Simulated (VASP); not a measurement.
# PbF2 (P6/mmm) in VASP: a series of runs

Runs on PbF2. Level: PBE. Tasks: relaxation of cell and atoms.

All numbers are computed with VASP 6.6.1; they aren't measurements. Logs are shortened: lines on timing, memory, paths and dates and some standing lists are left out, and cuts for length are marked.

## 1. The cell of the first run

Symmetry: P6/mmm, No. 191, hexagonal system. The conventional cell has a = 3.730 Å, b = 3.730 Å, c = 4.103 Å, α = 90.00°, β = 90.00°, γ = 120.00°. Within 3.9 Å of Pb (site symmetry 6/mmm) lie 12 F at 2.97 Å and 6 Pb at 3.73 Å. Within 2.8 Å of F (site symmetry -6m2) lie 3 F at 2.15 Å.

## 2. Relaxation of cell and atoms, PBE, target pressure 5 GPa, at which the enthalpy is minimised

INCAR

```
ALGO     = Normal         # electronic algorithm
EDIFF    = 1E-7           # SCF threshold, eV
EDIFFG   = -0.01          # ionic threshold
ENCUT    = 600            # plane-wave cutoff, eV
GGA      = PE             # functional
GGA_COMPAT= False        
IBRION   = 2              # ionic algorithm
ISIF     = 3              # what is computed and relaxed
ISMEAR   = -1             # smearing method
LASPH    = True           # aspherical terms in the spheres
LCHARG   = False          # write CHGCAR
LREAL    = False          # projectors in reciprocal space
LWAVE    = False          # write WAVECAR
NELM     = 120            # most SCF steps
NELMIN   = 4            
NSW      = 50             # ionic steps
PREC     = Accurate       # precision mode
PSTRESS  = 50.0         
SIGMA    = 0.02           # smearing width, eV
```

KPOINTS

```
k-points
0
Gamma
  7 7 6
```

POSCAR

```
PbF2
1.0
    3.7300000000      0.0000000000      0.0000000000
   -1.8650000000      3.2302747561      0.0000000000
    0.0000000000      0.0000000000      4.1030000000
Pb F
1 2
Direct
    0.0000000000      0.0000000000      0.0000000000
    0.3333333333      0.6666666667      0.5000000000
    0.6666666667      0.3333333333      0.5000000000
```

Potentials or basis: VASP PAW PBE potentials, release 64 (Pb_d, F).

Launch:

```bash
cat potpaw_PBE.64/Pb_d/POTCAR potpaw_PBE.64/F/POTCAR > POTCAR
mpirun -np 1 vasp_std > vasp.out
```

OUTCAR:

```text
EDIFF = 1E-7
   EDIFFG = -0.01
   ENCUT = 600
   GGA = PE
   IBRION = 2
   ISIF = 3
   ISMEAR = -1
   LASPH = True
   LREAL = False
   NELM = 120
   NELMIN = 4
   NSW = 50
   PREC = Accurate
   PSTRESS = 50.0

 ion  position               nearest neighbor table
   1  0.000  0.000  0.000-   2 2.97   3 2.97   2 2.97   3 2.97   2 2.97   2 2.97   3 2.97   3 2.97
                             3 2.97   3 2.97   2 2.97   2 2.97
   2  0.333  0.667  0.500-   1 2.97   1 2.97   1 2.97   1 2.97   1 2.97   1 2.97
   3  0.667  0.333  0.500-   1 2.97   1 2.97   1 2.97   1 2.97   1 2.97   1 2.97

  LATTYP: Found a hexagonal cell.
 ALAT       =     3.7300000000
 C/A-ratio  =     1.1000000000

  Lattice vectors:

 A1 = (   3.7300000000,   0.0000000000,   0.0000000000)
 A2 = (  -1.8650000000,   3.2302747561,   0.0000000000)
 A3 = (   0.0000000000,   0.0000000000,   4.1030000000)

Analysis of symmetry for initial positions (statically):
=====================================================================
 Subroutine PRICEL returns:
 Original cell was already a primitive cell.

 Routine SETGRP: Setting up the symmetry group for a
 hexagonal supercell.

 Subroutine GETGRP returns: Found 24 space group operations
 (whereof 24 operations were pure point group operations)
 out of a pool of 24 trial point group operations.

The static configuration has the point symmetry D_6h.

Analysis of symmetry for dynamics (positions and initial velocities):
=====================================================================
 Subroutine PRICEL returns:
 Original cell was already a primitive cell.

 Routine SETGRP: Setting up the symmetry group for a
 hexagonal supercell.

 Subroutine GETGRP returns: Found 24 space group operations
 (whereof 24 operations were pure point group operations)
 out of a pool of 24 trial point group operations.

The dynamic configuration has the point symmetry D_6h.

 Subroutine INISYM returns: Found 24 space group operations
 (whereof 24 operations are pure point group operations),
 and found     1 'primitive' translations

----------------------------------------------------------------------------------------

                                     Primitive cell

  volume of cell :      49.4367

  direct lattice vectors                    reciprocal lattice vectors
     3.730000000  0.000000000  0.000000000     0.268096515  0.154785595  0.000000000
    -1.865000000  3.230274756  0.000000000     0.000000000  0.309571190  0.000000000
     0.000000000  0.000000000  4.103000000     0.000000000  0.000000000  0.243724104

  length of vectors
     3.730000000  3.730000000  4.103000000     0.309571190  0.309571190  0.243724104

  position of ions in fractional coordinates (direct lattice)
     0.000000000  0.000000000  0.000000000
     0.333333333  0.666666667  0.500000000
     0.666666667  0.333333333  0.500000000

  ion indices of the primitive-cell ions
   primitive index   ion index
                 1           1
                 2           2
                 3           3

----------------------------------------------------------------------------------------

 KPOINTS: k-points

Automatic generation of k-mesh.
 Grid dimensions read from file:
 generate k-points for:    7    7    6

 Generating k-lattice:

  Cartesian coordinates                     Fractional coordinates (reciprocal lattice)
     0.038299502  0.022112228  0.000000000     0.142857143 -0.000000000  0.000000000
     0.000000000  0.044224456  0.000000000     0.000000000  0.142857143  0.000000000
     0.000000000  0.000000000  0.040620684     0.000000000  0.000000000  0.166666667

  Length of vectors
     0.044224456  0.044224456  0.040620684

  Shift w.r.t. Gamma in fractional coordinates (k-lattice)
     0.000000000  0.000000000  0.000000000

 Subroutine IBZKPT returns following result:
 ===========================================

 Found     32 irreducible k-points:

 Following reciprocal coordinates:
            Coordinates               Weight
  0.000000  0.000000  0.000000      1.000000
  0.142857 -0.000000  0.000000      6.000000
  0.285714 -0.000000  0.000000      6.000000
  0.428571 -0.000000  0.000000      6.000000
  0.142857  0.142857  0.000000      6.000000
  0.285714  0.142857  0.000000     12.000000
[... 16 lines left out ...]
  0.428571  0.142857  0.333333     12.000000
  0.285714  0.285714  0.333333     12.000000
 [... further k-points ...]
   k-points           NKPTS =     32   k-points in BZ     NKDIM =     32   number of bands    NBANDS=     18
   number of dos      NEDOS =    301   number of ions     NIONS =      3
   total plane-waves  NPLWV =  32400
   dimension x,y,z NGX =    30 NGY =   30 NGZ =   36
   dimension x,y,z NGXF=    60 NGYF=   60 NGZF=   72
   ions per type =               1   2
   NGX,Y,Z   is equivalent  to a cutoff of  13.37, 13.37, 14.59 a.u.
   NGXF,Y,Z  is equivalent  to a cutoff of  26.74, 26.74, 29.17 a.u.
 SYSTEM =  unknown system
   PREC   = accura    normal or accurate (medium, high low for compatibility)
   ISTART =      0    job   : 0-new  1-cont  2-samecut
   ICHARG =      2    charge: 1-file 2-atom 10-const
   ISPIN  =      1    spin polarized calculation?
   LNONCOLLINEAR =      F non collinear calculations
   LSORBIT =      F    spin-orbit coupling
   LASPH  =      T    aspherical Exc in radial PAW
   ENCUT  =  600.0 eV  44.10 Ry    6.64 a.u.   7.45  7.45  8.19*2*pi/ulx,y,z
   NELM   =    120;   NELMIN=  4; NELMDL= -5     # of ELM steps
   EDIFF  = 0.1E-06   stopping-criterion for ELM
   LREAL  =      F    real-space projection
   EDIFFG = -.1E-01   stopping-criterion for IOM
   NSW    =     50    number of steps for IOM
   IBRION =      2    ionic relax: 0-MD 1-quasi-New 2-CG
   NFREE  =      1    steps in history (QN), initial steepest desc. (CG)
   ISIF   =      3    stress and relaxation
   ISYM   =      2    0-nonsym 1-usesym 2-fastsym
   POTIM  = 0.5000    time-step for ionic-motion
   TEBEG  =    0.0;   TEEND  =   0.0 temperature during run
   PSTRESS=   50.0 pullay stress
   NELECT =      28.0000    total number of electrons
   NUPDOWN=      -1.0000    fix difference up-down
   EMIN   =  10.00;   EMAX   =-10.00  energy-range for DOS
   EFERMI =   0.00;   METHOD = LEGACY
   ISMEAR =    -1;   SIGMA  =   0.02  broadening in eV -4-tet -1-fermi 0-gaus
   EFERMI_NEDOS =   21; number of points for ismear=-14 and -15
   IALGO  =     38    algorithm
   IMIX   =      4    mixing-type and parameters
     AMIX     =   0.40;   BMIX     =  1.00
     AMIX_MAG =   1.60;   BMIX_MAG =  1.00
  volume/ion in A,a.u.               =      16.48       111.21
  Fermi-wavevector in a.u.,A,eV,Ry     =   1.354496  2.559625 24.962039  1.834658
  Thomas-Fermi vector in A             =   2.481662
   LORBIT       =      0    0 simple, 1 ext, 2 COOP (PROOUT), +10 PAW based schemes
   GGA     = PE    functional components
   LHFCALC =     F    Hartree Fock is set to
   AEXX    =    0.0000 exact exchange contribution
   IVDW    =     0    specifies the selected vdW correction
   LEPSILON=     F    determine dielectric tensor
   LRPA    =     F    only Hartree local field effects (RPA)
 conjugate gradient relaxation of ions
 non-spin polarized calculation
  energy-cutoff  :      600.00
  volume of cell :       49.44
 maximum number of plane-waves:      1678
 NGX is ok and might be reduce to    30

--------------------------------------- Ionic step        1  -------------------------------------------

 number of electron      28.0000022 magnetization

 Free energy of the ion-electron system (eV)
  ---------------------------------------------------
  ext. energy  EPLUGINS =         0.00000000
  ---------------------------------------------------
  free energy    TOTEN  =       -10.65057824 eV

  energy without entropy =      -10.64673584  energy(sigma->0) =      -10.64865704

------------------------ aborting loop because EDIFF is reached ----------------------------------------

  FORCE on cell =-STRESS in cart. coord.  units (eV):
  Direction    XX          YY          ZZ          XY          YZ          ZX
  --------------------------------------------------------------------------------------
  -------------------------------------------------------------------------------------
  Total        5.4021745      5.4021745    -10.1320198      0.0000000     -0.0000000      0.0000000
  in kB      175.0771125    175.0771125   -328.3649561      0.0000000     -0.0000000      0.0000000
  external PRESSURE =     -42.7369104 kB  Pullay stress =      50.0000000 kB
[... 297 lines left out ...]
  enthalpy is  TOTEN    =       -11.3512381329 eV   P V=        1.3255114201

--------------------------------------- Ionic step        9  -------------------------------------------

 number of electron      28.0000013 magnetization

 Free energy of the ion-electron system (eV)
  ---------------------------------------------------
  ext. energy  EPLUGINS =         0.00000000
  ---------------------------------------------------
  free energy    TOTEN  =       -12.67762633 eV

  energy without entropy =      -12.67762633  energy(sigma->0) =      -12.67762633

 E-fermi :   4.3786     XC(G=0): -10.8185

 val. band max:        3.9590667766   @ k =   0.2857   0.2857   0.5000
 cond. band min:       4.7631854424   @ k =   0.0000   0.0000   0.5000
 fundamental gap:      0.8041186659
 Fermi energy:         4.3785786199

 k-point     1 :       0.0000    0.0000    0.0000
  band No.  band energies     occupation
      1     -17.2735      2.00000
      2     -15.7204      2.00000
      3     -11.9643      2.00000
      4     -11.3405      2.00000
      5     -11.3405      2.00000
      6     -11.2243      2.00000
[... 10 lines left out ...]
     17      14.9592      0.00000
     18      15.7041      0.00000
[... 466 lines left out ...]
      2     -16.2711      2.00000
      3     -11.4297      2.00000
      4     -11.3984      2.00000
      5     -11.3236      2.00000
      6     -11.2608      2.00000
[... 10 lines left out ...]
     17       9.9778      0.00000
     18      19.1435      0.00000

 [... further k-points ...]

------------------------ aborting loop because EDIFF is reached ----------------------------------------

  FORCE on cell =-STRESS in cart. coord.  units (eV):
  Direction    XX          YY          ZZ          XY          YZ          ZX
  --------------------------------------------------------------------------------------
  -------------------------------------------------------------------------------------
  Total        1.3218758      1.3218758      1.3459532      0.0000000     -0.0000000      0.0000000
  in kB       49.8345552     49.8345552     50.7422718      0.0000000     -0.0000000      0.0000000
  external PRESSURE =       0.1371274 kB  Pullay stress =      50.0000000 kB
[... 18 lines left out ...]
  FREE ENERGIE OF THE ION-ELECTRON SYSTEM (eV)
  ---------------------------------------------------
  free  energy   TOTEN  =       -12.6776263257 eV

  energy  without entropy=      -12.6776263257  energy(sigma->0) =      -12.67762633

  enthalpy is  TOTEN    =       -11.3513621028 eV   P V=        1.3262642229

 reached required accuracy - stopping structural energy minimisation
```

It took 5.9 min on 1 thread of Intel Xeon (Emerald Rapids), shared host; peak memory 0.21 GiB.

What came out:

```
Free energy                                                : -12.6776 eV
Relaxed volume                                             : 14.17 Å³/atom
Relaxed cell                                               : a = 4.015 Å, b = 4.015 Å, c = 3.044 Å, α = 90.00°, β = 90.00°, γ = 120.00°
Space group after relaxing (to 0.1 Å)                      : P6/mmm (No. 191)
Energy change on relaxing (the run minimises the enthalpy) : -675.7 meV/atom
Ionic steps                                                : 9
Pressure after relaxing                                    : 5.0 GPa
Band gap on the k mesh                                     : 0.80 eV
```

Stress tensor (GPa, compression positive):
```
4.98 0.00 0.00
0.00 4.98 0.00
0.00 0.00 5.07
```

Step by step:
```tsv
step	energy change (eV)	largest force (eV/Å)	pressure (GPa)	volume (Å³)
1	0.0000	0.0000	0.73	49.44
2	-1.9133	0.0000	1.16	45.29
3	-2.0399	0.0000	2.20	44.11
4	-1.8121	0.0000	6.70	41.42
5	-2.0505	0.0000	2.98	43.45
6	-2.0467	0.0000	3.19	43.29
7	-2.0157	0.0000	5.79	42.16
8	-2.0262	0.0000	5.03	42.47
9	-2.0270	0.0000	5.01	42.50
```

Final structure:
```
CELL_PARAMETERS angstrom
4.01518 0.00000 0.00000
-2.00759 3.47725 0.00000
0.00000 0.00000 3.04390
ATOMIC_POSITIONS crystal
Pb 0.00000 0.00000 0.00000
F 0.33333 0.66667 0.50000
F 0.66667 0.33333 0.50000
```

Levels at points of the mesh, in eV from the valence-band top:
| k point | band 10 | band 11 | band 12 | band 13 | band 14 | band 15 | band 16 | band 17 | band 18 |
| --- | --- | --- | --- | --- | --- | --- | --- | --- | --- |
| (0.00, 0.00, 0.00) | -2.92 | -2.12 | -1.44 | -1.44 | -0.85 | 6.79 | 6.79 | 11.00 | 11.75 |
| (0.00, 0.00, 0.50) | -2.83 | -1.73 | -0.68 | -0.68 | 0.00 | 0.80 | 7.62 | 7.62 | 14.01 |

Caveat: the cell is relaxed towards a set pressure, so the run minimises the enthalpy, not the energy; a cell axis changed by over 15 % at a fixed basis, so the end point is rough; spin-orbit coupling is left out, which moves the levels of the heavy elements. A k mesh can miss the band edges.

## 3. Relaxation of cell and atoms, PBE, target pressure 20 GPa, at which the enthalpy is minimised

INCAR

```
SYSTEM = PbF2
ALGO = Normal ; EDIFF = 1E-7
EDIFFG = -0.01 ; ENCUT = 600
GGA = PE ; GGA_COMPAT = .False.
IBRION = 2 ; ISIF = 3
ISMEAR = -1 ; LASPH = .True.
LCHARG = .False. ; LREAL = .False.
LWAVE = .False. ; NELM = 120
NELMIN = 4 ; NSW = 50
PREC = Accurate ; PSTRESS = 200.0
SIGMA = 0.02
```

KPOINTS

```
k-points
0
Gamma
  7 7 6
  0 0 0
```

POSCAR is that of step 2.

Potentials or basis: VASP PAW PBE potentials, release 64 (Pb_d, F).

Launch:

```bash
cat potpaw_PBE.64/Pb_d/POTCAR potpaw_PBE.64/F/POTCAR > POTCAR
mpirun -np 1 vasp_std > vasp.out
```

Wall time 3.7 min (1 thread of Intel Xeon 8481C, shared host); peak memory 0.21 GiB.

Results (log left out):

```
Free energy                                                : -12.3334 eV
Relaxed volume                                             : 12.60 Å³/atom
Relaxed cell                                               : a = 3.878 Å, b = 3.878 Å, c = 2.903 Å, α = 90.00°, β = 90.00°, γ = 120.00°
Space group after relaxing (to 0.1 Å)                      : P6/mmm (No. 191)
Energy change on relaxing (the run minimises the enthalpy) : -560.9 meV/atom
Ionic steps                                                : 7
Pressure after relaxing                                    : 20.0 GPa
Band gap on the k mesh                                     : 0.24 eV
```

The path:
```tsv
step	energy change (eV)	largest force (eV/Å)	pressure (GPa)	volume (Å³)
1	0.0000	0.0000	0.73	49.44
2	-1.1344	0.0000	33.90	35.58
3	-1.1211	0.0000	34.49	35.47
4	-1.7561	0.0000	14.89	38.90
5	-1.6787	0.0000	20.14	37.77
6	-1.6842	0.0000	19.97	37.82
7	-1.6828	0.0000	20.02	37.80
```

Final structure:
```
CELL_PARAMETERS angstrom
3.87772 0.00000 0.00000
-1.93886 3.35820 0.00000
0.00000 0.00000 2.90300
ATOMIC_POSITIONS crystal
Pb 0.00000 0.00000 0.00000
F 0.33333 0.66667 0.50000
F 0.66667 0.33333 0.50000
```

Levels at points of the mesh, in eV from the valence-band top:
| k point | band 10 | band 11 | band 12 | band 13 | band 14 | band 15 | band 16 | band 17 | band 18 |
| --- | --- | --- | --- | --- | --- | --- | --- | --- | --- |
| (0.00, 0.00, 0.00) | -4.06 | -3.08 | -2.43 | -2.43 | -1.62 | 6.85 | 6.85 | 11.09 | 12.86 |
| (0.00, 0.00, 0.50) | -3.99 | -2.74 | -1.45 | -1.45 | 0.00 | 0.24 | 7.84 | 7.84 | 13.97 |

Caveat: the cell is relaxed towards a set pressure, so the run minimises the enthalpy, not the energy; the volume moved by over 15 % at a fixed basis, so the end points are rough; spin-orbit coupling is left out, which moves the levels of the heavy elements.
